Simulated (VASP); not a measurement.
Write the native input for VASP 6.6.1 that does the following.

```yaml
Task: single point
Functional: r2SCAN
Potentials_or_basis: VASP PAW PBE potentials, release 64 (Ca_sv, H)
Cutoff: 550 eV
k_mesh: 10 × 10 × 10
Occupations: gaussian, width 0.03 eV
Spin: no spin polarisation
Dipole_correction: no
Further_INCAR_settings: ALGO = Normal; EDIFF = 1e-06; NBANDS = 15
```

Crystal: CaH4.

```
Ca H
1.0
    -1.67870    1.67870    2.74662
     1.67870   -1.67870    2.74662
     1.67870    1.67870   -2.74662
Ca H
1 4
Cartesian
  0.0000 0.0000 0.0000
  0.0000 1.6787 1.3733
  1.6787 0.0000 1.3733
  0.0000 0.0000 2.0149
  0.0000 0.0000 3.4784
```

One way to write it, as run:

POSCAR

```
CaH4
1.0
   -1.6787031529      1.6787031529      2.7466243652
    1.6787031529     -1.6787031529      2.7466243652
    1.6787031529      1.6787031529     -2.7466243652
Ca H
1 4
Direct
    0.0000000000      0.0000000000      0.0000000000
    0.7500000000      0.2500000000      0.5000000000
    0.2500000000      0.7500000000      0.5000000000
    0.3667871960      0.3667871960      0.0000000000
    0.6332128040      0.6332128040      0.0000000000
```

INCAR.step1

```
SYSTEM = CaH4
ALGO = Normal
EDIFF = 1E-5
ENCUT = 550
GGA = PE
GGA_COMPAT = .FALSE.
ISMEAR = 0
LASPH = .TRUE.
LCHARG = .FALSE.
LREAL = .FALSE.
LWAVE = .TRUE.
NBANDS = 15
NELM = 120
PREC = Accurate
SIGMA = 0.03
```

INCAR.step2

```
SYSTEM = CaH4
ALGO = Normal
EDIFF = 1E-6
ENCUT = 550
GGA_COMPAT = .FALSE.
ISIF = 2
ISMEAR = 0
ISTART = 1
LASPH = .TRUE.
LCHARG = .TRUE.
LELF = .TRUE.
LMIXTAU = .TRUE.
LREAL = .FALSE.
LVHAR = .TRUE.
LWAVE = .FALSE.
METAGGA = R2SCAN
NBANDS = 15
NELM = 120
PREC = Accurate
SIGMA = 0.03
```

KPOINTS

```
k-points
0
G
  10 10 10
  0 0 0
```

Potentials or basis: VASP PAW PBE potentials, release 64 (Ca_sv, H).

Command:

```sh
$ cat potpaw_PBE.64/Ca_sv/POTCAR potpaw_PBE.64/H/POTCAR > POTCAR
$ cp INCAR.step1 INCAR
$ mpirun -np 1 vasp_std > vasp.out
$ cp INCAR.step2 INCAR
$ mpirun -np 1 vasp_std > vasp.out
```

It gave:

```yaml
Pressure: 17.6 GPa
Largest_force: 1.880 eV/Å
Band_gap_on_the_k_mesh: zero (bands 7 and 8 overlap by 3.25 eV)
```

Caveat: the stress differs along the axes, from 13 to 27 GPa; the PAW data sets were made with another functional, which shifts forces and pressure a little.

Run time: 6.1 min on 1 thread of Intel Xeon 8481C, on a shared host, peak memory 0.19 GiB.
